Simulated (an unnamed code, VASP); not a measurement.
YN: VASP beside the unnamed code

```
Y N
1.0
     0.00000    2.47239    2.43855
     2.47239    0.00000    2.43855
     2.47239    2.47239    0.00000
Y N
1 1
Direct
  0.00000 0.00000 0.00000
  0.50000 0.50000 0.50000
```

Change from the starting cell: strained cell.

Alike in both runs: functional r2SCAN; k mesh 10 × 10 × 10; occupations gaussian, width 0.02 eV; no spin polarisation.

The unnamed code relaxed the structure, and its values are those at the end. VASP's run is a single point on that final structure, the one shown.

|  | VASP | unnamed code |
| --- | --- | --- |
| version | VASP 6.6.1 | unnamed code |
| potentials or method | VASP PAW PBE potentials, release 64 (Y_sv, N), cutoff 660 eV | scalar-relativistic, plane waves, PAW |
| valence electrons in the cell | 16 | 16 |

```csv
,VASP,unnamed code,unnamed code less VASP
gap on the k mesh at the Fermi level (eV),0.56,0.54,-0.019
least direct gap on the mesh (eV),1.01,0.99,-0.023
pressure (GPa),-2.5,-2.6,-0.07
```

VASP's potentials were made for PBE, not for r2SCAN. The unnamed code's warnings: stress scf threshold loose.

Time and hardware:

- unnamed code: 3.2 s of wall time on 4 threads of an Arm Neoverse V1, started by `dft run input.yaml --threads 4 --pin off --max-ram 10240MiB --backend cpu --events-out ev --progress --plain --runs-dir out`.

Each run was timed once on a host shared with other jobs, which can slow it. The unnamed code's time covers its whole relaxation. The unnamed code was a development build. These times show the scale of the cost.
